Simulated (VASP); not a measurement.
Wanted: the native input for a VASP 6.6.1 run.

| Quantity | Value |
| --- | --- |
| Task | single point |
| Functional | r2SCAN |
| Potentials or basis | VASP PAW PBE potentials, release 64 (Ba_sv, O) |
| Cutoff | 660 eV |
| k mesh | 8 × 8 × 8 |
| Occupations | fermi-dirac, width 0.05 eV |
| Spin | no spin polarisation |
| Dipole correction | no |
| Further INCAR settings | ALGO = Normal; EDIFF = 1e-06; NBANDS = 15 |

BaO:

```
Ba O
1.0
     0.00000    2.76821    2.76821
     2.76821    0.00000    2.76821
     2.76821    2.76821    0.00000
Ba O
1 1
Direct
  0.00000 0.00000 0.00000
  0.50000 0.50000 0.50000
```

The input as run:

POSCAR

```
BaO
1.0
    0.0000000000      2.7682124513      2.7682124513
    2.7682124513      0.0000000000      2.7682124513
    2.7682124513      2.7682124513      0.0000000000
Ba O
1 1
Direct
    0.0000000000      0.0000000000      0.0000000000
    0.5000000000      0.5000000000      0.5000000000
```

INCAR.step1

```
PREC = Accurate
ENCUT = 660
ISMEAR = -1
SIGMA = 0.05
LREAL = F
LASPH = T
NELM = 120
NBANDS = 15
GGA = PE
ALGO = Normal
EDIFF = 1E-5
LWAVE = T
LCHARG = F
GGA_COMPAT = F
```

INCAR.step2

```
PREC = Accurate
ENCUT = 660
EDIFF = 1E-6
ISMEAR = -1
SIGMA = 0.05
LREAL = F
LASPH = T
NELM = 120
ALGO = Normal
ISIF = 2
LWAVE = F
LCHARG = F
METAGGA = R2SCAN
LMIXTAU = T
NBANDS = 15
ISTART = 1
GGA_COMPAT = F
```

KPOINTS

```
Automatic mesh
0
Gamma
  8 8 8
```

Potentials or basis: VASP PAW PBE potentials, release 64 (Ba_sv, O).

The run is started by

```sh
$ cat potpaw_PBE.64/Ba_sv/POTCAR potpaw_PBE.64/O/POTCAR > POTCAR
$ cp INCAR.step1 INCAR
$ mpirun -np 1 vasp_std > vasp.out
$ cp INCAR.step2 INCAR
$ mpirun -np 1 vasp_std > vasp.out
```

It gave:

- Pressure: 1.9 GPa
- Band gap on the k mesh: 2.30 eV

Caveat: the PAW data sets were made with another functional, which shifts forces and pressure a little; spin-orbit coupling is left out, which moves the levels of the heavy elements.

Wall time 54 s on 1 thread of Intel(R) Xeon(R) 6975P-C (Granite Rapids), with other jobs on the host, peak memory 0.22 GiB.
